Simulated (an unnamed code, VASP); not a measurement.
# One calculation of CuO, two programs

INCAR

```
ALGO = Normal
EDIFF = 1E-8
ENCUT = 520
GGA = PE
GGA_COMPAT = False
ISIF = 2
ISMEAR = 0
LASPH = True
LCHARG = False
LEFG = True
LREAL = False
LWAVE = False
NBANDS = 25
NELM = 120
PREC = Accurate
SIGMA = 0.05
```

The input KPOINTS:

```
k-points
0
Gamma
  12 12 8
```

The input POSCAR:

```
CuO
1.0
    2.0811537784     -2.0820804211      0.1647375781
    2.0811537784      2.0820804211      0.1647375781
   -0.4083622930      0.0000000000      5.1355966224
Cu O
2 2
Direct
   -0.0057500000      0.4942500000      0.0018500000
    0.4942500000     -0.0057500000      0.5018500000
    0.4943161646      0.4941838353      0.2518500000
    0.4941838353      0.4943161646      0.7518500000
```

Input for the unnamed code:

```yaml
crystal:
  lattice:
    - [2.0811537784, -2.0820804211, 0.1647375781]
    - [2.0811537784, 2.0820804211, 0.1647375781]
    - [-0.408362293, 0.0, 5.1355966224]
  atoms:
    - { symbol: Cu, position: [-0.00575, 0.49425, 0.00185] }
    - { symbol: Cu, position: [0.49425, -0.00575, 0.50185] }
    - { symbol: O, position: [0.4943161646, 0.4941838353, 0.25185] }
    - { symbol: O, position: [0.4941838353, 0.4943161646, 0.75185] }
basis:
  ecutwfc: 420
  ecutrho_ratio: 4
kpoints:
  mp_grid: { grid: [12, 12, 8] }
hamiltonian:
  xc: pbe
scf:
  occupations: { method: gaussian, width: 0.05 }
output:
  forces: true
  stress: true
  eigenvalues: true
  efg:
    contact_densities: true
    quadrupole_moments_barn: { Cu: -0.22, O: -0.02558 }
```

Alike in both runs: task electric field gradients; functional PBE; k mesh 12 × 12 × 8; occupations gaussian, width 0.05 eV; no spin polarisation.

|  | VASP | unnamed code |
| --- | --- | --- |
| version | VASP 6.6.1 | unnamed code |
| potentials or method | VASP PAW PBE potentials, release 64 (Cu, O) | scalar-relativistic, plane waves, PAW |
| plane-wave cutoff (eV) | 520 | 420 |
| valence electrons in the cell | 34 | 50 |

```csv
,VASP,unnamed code,unnamed code less VASP
gap on the k mesh at the Fermi level (eV),none,none,-
pressure (GPa),0.7,0.0,-0.68
"traceless stress, the component that is largest in VASP (GPa)",0.26,0.00,-0.261
size of Vzz on the site where it differs most (V/Å²),4.9,6.3,+1.42
```

A gap of «none» marks a metal or a gap that the smearing closes. VASP's potentials hold 34 valence electrons a cell and the unnamed code's 50, so a difference there can come from the potentials and not from the codes.

Cost of the runs:

|  | unnamed code | VASP |
| --- | --- | --- |
| wall time | 4.6 s | not given |
| run on | 4 threads | 1 core |
| processor | Arm Neoverse V2 | virtual AMD Turin |
| launch command | `dft run input.yaml --threads 4 --pin off --max-ram 10240MiB --backend cpu --events-out ev --progress --plain --runs-dir out` | `mpirun -np 1 vasp_std > vasp.out` |

Each time is that of a single run on a shared host, so it is rough. A run may also have computed things that aren't shown. The unnamed code was a development build.
